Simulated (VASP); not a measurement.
Wanted: the native input for a VASP 6.6.1 run.

| Property | Result |
| --- | --- |
| Task | single point |
| Functional | PBE |
| Potentials or basis | VASP PAW PBE potentials, release 64 (Ta_pv, B, O) |
| Cutoff | 600 eV |
| k mesh | 4 × 4 × 4 |
| Occupations | gaussian, width 0.15 eV |
| Spin | no spin polarisation |
| Dipole correction | no |
| Further INCAR settings | ALGO = Normal; EDIFF = 1e-06; NBANDS = 25 |

The structure of Ta2B2O lies in POSCAR:

```
Ta2B2O
1.0
   -2.0909958600      2.0909958600      5.2077553838
    2.0909958600     -2.0909958600      5.2077553838
    2.0909958600      2.0909958600     -5.2077553838
Ta B O
2 2 1
Direct
    0.1828325173      0.1828325173      0.0000000000
    0.8171674827      0.8171674827      0.0000000000
    0.7500000000      0.2500000000      0.5000000000
    0.2500000000      0.7500000000      0.5000000000
    0.0000000000      0.0000000000      0.0000000000
```

The cell was generated, and may not be a known phase.

These files were run (other wordings do the same):

INCAR

```
SYSTEM = Ta2B2O
  PREC = Accurate
  ENCUT = 600
  EDIFF = 1E-6
  ISMEAR = 0
  SIGMA = 0.15
  LREAL = .False.
  LASPH = .True.
  NELM = 120
  ALGO = Normal
  ISIF = 2
  LWAVE = .False.
  LCHARG = .False.
  GGA = PE
  NBANDS = 25
  GGA_COMPAT = .False.
```

KPOINTS

```
regular mesh
0
Gamma
  4 4 4
  0 0 0
```

Potentials or basis: VASP PAW PBE potentials, release 64 (Ta_pv, B, O).

Command:

```sh
$ cat potpaw_PBE.64/Ta_pv/POTCAR potpaw_PBE.64/B/POTCAR potpaw_PBE.64/O/POTCAR > POTCAR
$ mpirun -np 1 vasp_std > vasp.out
```

Results of the run:

```
Pressure               : 0.5 GPa
Largest force          : 0.058 eV/Å
Band gap on the k mesh : zero (bands 17 and 18 overlap by 0.48 eV)
```

Caveat: the k points lie up to 0.40 Å⁻¹ apart; spin-orbit coupling is left out, which moves the levels of the heavy elements.

Wall time 77 s on 1 thread of Intel Xeon 8481C (shared host), peak memory 0.34 GiB.
